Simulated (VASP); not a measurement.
# WSe2 in VASP: single point with PBEsol+D4

Aim: the single point of WSe2 with PBEsol+D4.

All numbers are computed with VASP 6.6.1; they aren't measurements. Logs are shortened: lines on timing, memory, paths and dates and some standing lists are left out, and cuts for length are marked.

### Step 1. The cell of the first run

The cell holds a sheet with vacuum, 3 atoms: a = 3.250 Å, b = 3.250 Å, c = 30.520 Å, α = 90.00°, β = 90.00°, γ = 120.00°.

### Step 2. Single point, PBEsol+D4

The input, INCAR:

```
SYSTEM = WSe2
PREC = Accurate
ENCUT = 400
EDIFF = 1E-6
ISMEAR = 0
SIGMA = 0.03
LREAL = .False.
LASPH = .True.
NELM = 120
ALGO = Normal
ISIF = 2
LWAVE = .False.
LCHARG = .False.
LDIPOL = .True.
IDIPOL = 3
DIPOL = 0.5 0.5 0.284
GGA = PS
IVDW = 13
NBANDS = 20
GGA_COMPAT = .False.
NELMDL = -8
```

The input, KPOINTS:

```
Automatic mesh
0
Gamma
  12 12 1
  0 0 0
```

The input, POSCAR:

```
WSe2
1.0
    3.2499136532      0.0000000000      0.0000000000
   -1.6249568266      2.8145077838      0.0000000000
    0.0000000000      0.0000000000     30.5199999966
Se W
2 1
Direct
    0.6666666667      0.3333333333      0.2294236823
    0.6666666667      0.3333333333      0.3393836572
    0.3333333333      0.6666666667      0.2844036698
```

Potentials or basis: VASP PAW PBE potentials, release 64 (Se, W_sv).

Command:

```bash
$ cat potpaw_PBE.64/Se/POTCAR potpaw_PBE.64/W_sv/POTCAR > POTCAR
$ mpirun -np 1 vasp_std > vasp.out
```

OUTCAR:

```text
SYSTEM = WSe2
   PREC = Accurate
   ENCUT = 400
   EDIFF = 1E-6
   ISMEAR = 0
   LREAL = .False.
   LASPH = .True.
   NELM = 120
   ISIF = 2
   GGA = PS
   IVDW = 13
   NELMDL = -8

 ion  position               nearest neighbor table
   1  0.667  0.333  0.229-   3 2.52   3 2.52   3 2.52
   2  0.667  0.333  0.339-   3 2.52   3 2.52   3 2.52
   3  0.333  0.667  0.284-   2 2.52   2 2.52   2 2.52   1 2.52   1 2.52   1 2.52

  LATTYP: Found a hexagonal cell.
 ALAT       =     3.2499136532
 C/A-ratio  =     9.3910187326

  Lattice vectors:

 A1 = (   3.2499136532,   0.0000000000,   0.0000000000)
 A2 = (  -1.6249568266,   2.8145077838,   0.0000000000)
 A3 = (   0.0000000000,   0.0000000000,  30.5199999966)

Analysis of symmetry for initial positions (statically):
=====================================================================
 Subroutine PRICEL returns:
 Original cell was already a primitive cell.

 Routine SETGRP: Setting up the symmetry group for a
 hexagonal supercell.

 Subroutine GETGRP returns: Found 12 space group operations
 (whereof  6 operations were pure point group operations)
 out of a pool of 24 trial point group operations.

The static configuration has the point symmetry C_3v.
 The point group associated with its full space group is D_3h.

Analysis of symmetry for dynamics (positions and initial velocities):
=====================================================================
 Subroutine PRICEL returns:
 Original cell was already a primitive cell.

 Routine SETGRP: Setting up the symmetry group for a
 hexagonal supercell.

 Subroutine GETGRP returns: Found 12 space group operations
 (whereof  6 operations were pure point group operations)
 out of a pool of 24 trial point group operations.

The dynamic configuration has the point symmetry C_3v.
 The point group associated with its full space group is D_3h.

 Subroutine INISYM returns: Found 12 space group operations
 (whereof  6 operations are pure point group operations),
 and found     1 'primitive' translations

----------------------------------------------------------------------------------------

                                     Primitive cell

  volume of cell :     279.1636

  direct lattice vectors                    reciprocal lattice vectors
     3.249913653  0.000000000  0.000000000     0.307700483  0.177650957  0.000000000
    -1.624956827  2.814507784  0.000000000     0.000000000  0.355301913  0.000000000
     0.000000000  0.000000000 30.519999997     0.000000000  0.000000000  0.032765400

  length of vectors
     3.249913653  3.249913653 30.519999997     0.355301913  0.355301913  0.032765400

  position of ions in fractional coordinates (direct lattice)
     0.666666667  0.333333333  0.229423682
     0.666666667  0.333333333  0.339383657
     0.333333333  0.666666667  0.284403670

  ion indices of the primitive-cell ions
   primitive index   ion index
                 1           1
                 2           2
                 3           3

----------------------------------------------------------------------------------------

 KPOINTS: Automatic mesh

Automatic generation of k-mesh.
 Grid dimensions read from file:
 generate k-points for:   12   12    1

 Generating k-lattice:

  Cartesian coordinates                     Fractional coordinates (reciprocal lattice)
     0.025641707  0.014804246  0.000000000     0.083333333 -0.000000000  0.000000000
     0.000000000  0.029608493  0.000000000     0.000000000  0.083333333  0.000000000
     0.000000000  0.000000000  0.032765400     0.000000000  0.000000000  1.000000000

  Length of vectors
     0.029608493  0.029608493  0.032765400

  Shift w.r.t. Gamma in fractional coordinates (k-lattice)
     0.000000000  0.000000000  0.000000000

 Subroutine IBZKPT returns following result:
 ===========================================

 Found     19 irreducible k-points:

 Following reciprocal coordinates:
            Coordinates               Weight
  0.000000  0.000000  0.000000      1.000000
  0.083333 -0.000000  0.000000      6.000000
  0.166667  0.000000  0.000000      6.000000
  0.250000 -0.000000  0.000000      6.000000
  0.333333 -0.000000  0.000000      6.000000
  0.416667 -0.000000  0.000000      6.000000
[... 11 lines left out ...]
  0.333333  0.250000  0.000000     12.000000
  0.333333  0.333333  0.000000      2.000000
   k-points           NKPTS =     19   k-points in BZ     NKDIM =     19   number of bands    NBANDS=     20
   number of dos      NEDOS =    301   number of ions     NIONS =      3
   total plane-waves  NPLWV = 115200
   dimension x,y,z NGX =    24 NGY =   24 NGZ =  200
   dimension x,y,z NGXF=    48 NGYF=   48 NGZF=  400
   ions per type =               2   1
   NGX,Y,Z   is equivalent  to a cutoff of  12.28, 12.28, 10.89 a.u.
   NGXF,Y,Z  is equivalent  to a cutoff of  24.55, 24.55, 21.79 a.u.
 SYSTEM =  WSe2
   PREC   = accura    normal or accurate (medium, high low for compatibility)
   ISTART =      0    job   : 0-new  1-cont  2-samecut
   ICHARG =      2    charge: 1-file 2-atom 10-const
   ISPIN  =      1    spin polarized calculation?
   LNONCOLLINEAR =      F non collinear calculations
   LSORBIT =      F    spin-orbit coupling
   LASPH  =      T    aspherical Exc in radial PAW
   ENCUT  =  400.0 eV  29.40 Ry    5.42 a.u.   5.30  5.30 49.77*2*pi/ulx,y,z
   NELM   =    120;   NELMIN=  2; NELMDL= -8     # of ELM steps
   EDIFF  = 0.1E-05   stopping-criterion for ELM
   LREAL  =      F    real-space projection
   EDIFFG = 0.1E-04   stopping-criterion for IOM
   NSW    =      0    number of steps for IOM
   IBRION =     -1    ionic relax: 0-MD 1-quasi-New 2-CG
   NFREE  =      0    steps in history (QN), initial steepest desc. (CG)
   ISIF   =      2    stress and relaxation
   ISYM   =      2    0-nonsym 1-usesym 2-fastsym
   POTIM  = 0.5000    time-step for ionic-motion
   TEBEG  =    0.0;   TEEND  =   0.0 temperature during run
   PSTRESS=    0.0 pullay stress
   NELECT =      26.0000    total number of electrons
   NUPDOWN=      -1.0000    fix difference up-down
   EMIN   =  10.00;   EMAX   =-10.00  energy-range for DOS
   EFERMI =   0.00;   METHOD = LEGACY
   ISMEAR =     0;   SIGMA  =   0.03  broadening in eV -4-tet -1-fermi 0-gaus
   EFERMI_NEDOS =   21; number of points for ismear=-14 and -15
   IALGO  =     38    algorithm
   IMIX   =      4    mixing-type and parameters
     AMIX     =   0.40;   BMIX     =  1.00
     AMIX_MAG =   1.60;   BMIX_MAG =  1.00
  volume/ion in A,a.u.               =      93.05       627.96
  Fermi-wavevector in a.u.,A,eV,Ry     =   0.742073  1.402314  7.492342  0.550672
  Thomas-Fermi vector in A             =   1.836864
   LORBIT       =      0    0 simple, 1 ext, 2 COOP (PROOUT), +10 PAW based schemes
   GGA     = PS    functional components
   LHFCALC =     F    Hartree Fock is set to
   AEXX    =    0.0000 exact exchange contribution
   IVDW    =    13    specifies the selected vdW correction
   LEPSILON=     F    determine dielectric tensor
   LRPA    =     F    only Hartree local field effects (RPA)
 non-spin polarized calculation
 Gauss-broadening in eV      SIGMA  =   0.03
  energy-cutoff  :      400.00
  volume of cell :      279.16
 maximum number of plane-waves:      5105
 NGX is ok and might be reduce to    24

 dipolmoment           0.000000      0.000000     -0.000017 electrons x Angstroem

 number of electron      26.0000002 magnetization

 dipolmoment           0.000000      0.000000      0.000004 electrons x Angstroem

 Free energy of the ion-electron system (eV)
  ---------------------------------------------------
  ext. energy  EPLUGINS =         0.00000000
  ---------------------------------------------------
  free energy    TOTEN  =       -23.22936486 eV

  energy without entropy =      -23.22936486  energy(sigma->0) =      -23.22936486

 E-fermi :  -2.5358     XC(G=0):  -2.6842

 val. band max:       -2.7365540392   @ k =   0.3333   0.3333   0.0000
 cond. band min:      -1.0737947335   @ k =   0.1667   0.1667   0.0000
 fundamental gap:      1.6627593057
 Fermi energy:        -2.5357515223

 k-point     1 :       0.0000    0.0000    0.0000
  band No.  band energies     occupation
      1     -76.6562      2.00000
      2     -40.9375      2.00000
      3     -40.7656      2.00000
      4     -40.7656      2.00000
      5     -17.7063      2.00000
      6     -16.4053      2.00000
[... 12 lines left out ...]
     19       2.0684      0.00000
     20       2.4058      0.00000

 k-point     2 :       0.0833   -0.0000    0.0000
  band No.  band energies     occupation
      1     -76.6553      2.00000
      2     -40.9340      2.00000
      3     -40.7839      2.00000
      4     -40.7698      2.00000
      5     -17.5952      2.00000
      6     -16.3490      2.00000
[... 12 lines left out ...]
     19       2.2103      0.00000
     20       2.5662      0.00000

 k-point     3 :       0.1667    0.0000    0.0000
  band No.  band energies     occupation
      1     -76.6530      2.00000
      2     -40.9244      2.00000
      3     -40.8335      2.00000
      4     -40.7815      2.00000
      5     -17.2760      2.00000
      6     -16.1876      2.00000
[... 12 lines left out ...]
     19       2.6126      0.00000
     20       2.9734      0.00000

 k-point     4 :       0.2500   -0.0000    0.0000
  band No.  band energies     occupation
      1     -76.6499      2.00000
      2     -40.9113      2.00000
      3     -40.9005      2.00000
      4     -40.7973      2.00000
      5     -16.7939      2.00000
      6     -15.9461      2.00000
[... 314 lines left out ...]
 k-point    18 :       0.3333    0.2500    0.0000
  band No.  band energies     occupation
      1     -76.6425      2.00000
      2     -40.9864      2.00000
      3     -40.9060      2.00000
      4     -40.8801      2.00000
      5     -15.3212      2.00000
      6     -15.2166      2.00000
[... 12 lines left out ...]
     19       4.4711      0.00000
     20       5.7471      0.00000

 k-point    19 :       0.3333    0.3333    0.0000
  band No.  band energies     occupation
      1     -76.6421      2.00000
      2     -40.9654      2.00000
      3     -40.9382      2.00000
      4     -40.8784      2.00000
      5     -15.2230      2.00000
      6     -15.1637      2.00000
[... 12 lines left out ...]
     19       3.8583      0.00000
     20       5.9830      0.00000

------------------------ aborting loop because EDIFF is reached ----------------------------------------

 vacuum level on the upper side and lower side of the slab       (xc-potential included)        -0.008        -0.009

  DFT-D4 for vdW energy calculation

  Edisp (eV):   -0.58293

  FORCE on cell =-STRESS in cart. coord.  units (eV):
  Direction    XX          YY          ZZ          XY          YZ          ZX
  --------------------------------------------------------------------------------------
  -------------------------------------------------------------------------------------
  Total       0.13004     0.13004     0.18892     0.00000     0.00000     0.00000
  in kB       0.74634     0.74634     1.08423     0.00000     0.00000     0.00000
  external pressure =        0.86 kB  Pullay stress =        0.00 kB

 VOLUME and BASIS-vectors are now :
 -----------------------------------------------------------------------------
  energy-cutoff  :      400.00
  volume of cell :      279.16
      direct lattice vectors                 reciprocal lattice vectors
     3.249913653  0.000000000  0.000000000     0.307700483  0.177650957  0.000000000
    -1.624956827  2.814507784  0.000000000     0.000000000  0.355301913  0.000000000
     0.000000000  0.000000000 30.519999997     0.000000000  0.000000000  0.032765400

 POSITION                                       TOTAL-FORCE (eV/Angst)
 -----------------------------------------------------------------------------------
      1.62496      0.93817      7.00201         0.000000     -0.000000     -0.061856
      1.62496      0.93817     10.35799         0.000000     -0.000000      0.061856
     -0.00000      1.87634      8.68000        -0.000000      0.000000     -0.000000
 -----------------------------------------------------------------------------------
    total drift:                                0.000000     -0.000000      0.000193

  FREE ENERGIE OF THE ION-ELECTRON SYSTEM (eV)
  ---------------------------------------------------
  free  energy   TOTEN  =       -23.8122994276 eV

  energy  without entropy=      -23.8122994276  energy(sigma->0) =      -23.81229943

 vacuum level on the upper side and lower side of the slab         2.372         2.372
```

Wall time 1.7 min (1 thread of Intel Xeon (Emerald Rapids), shared host); peak memory 0.36 GiB.

What came out:

- Free energy: -23.8123 eV
- Largest force: 0.062 eV/Å
- Band gap on the k mesh: 1.66 eV (least direct gap 1.77 eV)
- Dispersion energy per atom: -0.194 eV

Forces in eV/Å, atoms in the order of the input:
```
Se   0.000  0.000 -0.062
Se   0.000  0.000  0.062
W    0.000  0.000  0.000
```

Caveat: the PAW data sets were made with another functional, which shifts forces and pressure a little; spin-orbit coupling is left out, which moves the levels of the heavy elements.
